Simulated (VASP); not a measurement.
Here is a VASP 6.6.1 calculation.

INCAR

```
SYSTEM = SiNi2
ALGO = Normal ; EDIFF = 1E-6
ENCUT = 600 ; GGA = PE
GGA_COMPAT = .FALSE. ; ISIF = 2
ISMEAR = 0 ; LASPH = .TRUE.
LCHARG = .FALSE. ; LDAU = .TRUE.
LDAUJ = 0 0 ; LDAUL = -1 2
LDAUPRINT = 1 ; LDAUTYPE = 2
LDAUU = 0 1 ; LMAXMIX = 4
LREAL = .FALSE. ; LWAVE = .FALSE.
NBANDS = 33 ; NELM = 200
PREC = Accurate ; SIGMA = 0.1
```

File KPOINTS:

```
k-points
0
G
  12 12 8
  0 0 0
```

POSCAR

```
SiNi2
1.0
    3.9728543666      0.0000000000      0.0000000000
   -1.9864271833      3.4405928070      0.0000000000
    0.0000000000      0.0000000000      5.1298992396
Si Ni
2 4
Direct
    0.3333333333      0.6666666667      0.7500000000
    0.6666666667      0.3333333333      0.2500000000
    0.0000000000      0.0000000000      0.0000000000
    0.0000000000      0.0000000000      0.5000000000
    0.3333333333      0.6666666667      0.2500000000
    0.6666666667      0.3333333333      0.7500000000
```

Potentials or basis: VASP PAW PBE potentials, release 64 (Si, Ni).

Command:

```console
$ cat potpaw_PBE.64/Si/POTCAR potpaw_PBE.64/Ni/POTCAR > POTCAR
$ mpirun -np 1 vasp_std > vasp.out
```

Q: Estimate the band gap on the k mesh.

A: Zero (bands 24 and 25 overlap by 3.14 eV).

Q: Predict the pressure.

A: -11.6 GPa.

Eigenvalues of the final occupation matrices:
```csv
site,spin,trace,eigenvalues
site 3 d,1,4.24,0.82 0.82 0.86 0.86 0.86
site 3 d,2,4.24,0.82 0.82 0.86 0.86 0.86
site 4 d,1,4.24,0.82 0.82 0.86 0.86 0.86
site 4 d,2,4.24,0.82 0.82 0.86 0.86 0.86
site 5 d,1,4.27,0.83 0.84 0.84 0.88 0.88
site 5 d,2,4.27,0.83 0.84 0.84 0.88 0.88
site 6 d,1,4.27,0.83 0.84 0.84 0.88 0.88
site 6 d,2,4.27,0.83 0.84 0.84 0.88 0.88
```

Caveat: the cell stands under tension; U without spin polarisation on a metal has little footing; the U is typed as a test and isn't derived for this compound. Spin polarisation is off, so any magnetic state and its effect on volume and gap are missing.

Time and hardware: the PBE+U single point behind this (6 atoms in its input) took 3.4 min (wall time) on one MPI rank of AMD EPYC 7R13 (Zen 3). The host was shared with other jobs.
